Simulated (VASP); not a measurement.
SiO2, 24 atoms in the cell. The typed cell holds 24 atoms: a = 7.383 Å, b = 7.383 Å, c = 7.663 Å, α = 90.00°, β = 90.00°, γ = 90.00°.  This cell differs from its parent crystal: dynamics (nvt langevin) at 4300 K, volume x 1.12, from the last frame before.

```yaml
Program: VASP 6.6.1
Task: single point
Functional: PBE
Potentials_or_basis: VASP PAW PBE potentials, release 64 (Si, O)
Cutoff: 520 eV
k_mesh: 2 × 2 × 2, shifted
Occupations: fermi-dirac, width 0.3705 eV
Spin: no spin polarisation
Dipole_correction: no
Further_INCAR_settings: ALGO = Normal; EDIFF = 1e-06; NBANDS = 82
```

Potentials or basis: VASP PAW PBE potentials, release 64 (Si, O).

Run with:

```sh
$ cat potpaw_PBE.64/Si/POTCAR potpaw_PBE.64/O/POTCAR > POTCAR
$ mpirun -np 1 vasp_std > vasp.out
```

Hardware: 1 thread of Oxide Virtual Turin-like Processor (shared host).

Estimate the wall time of this run.

Wall time 5.3 min on 1 thread of Oxide Virtual Turin-like Processor (shared host), peak memory 0.45 GiB. Counts: scf iterations 16, k points 4.
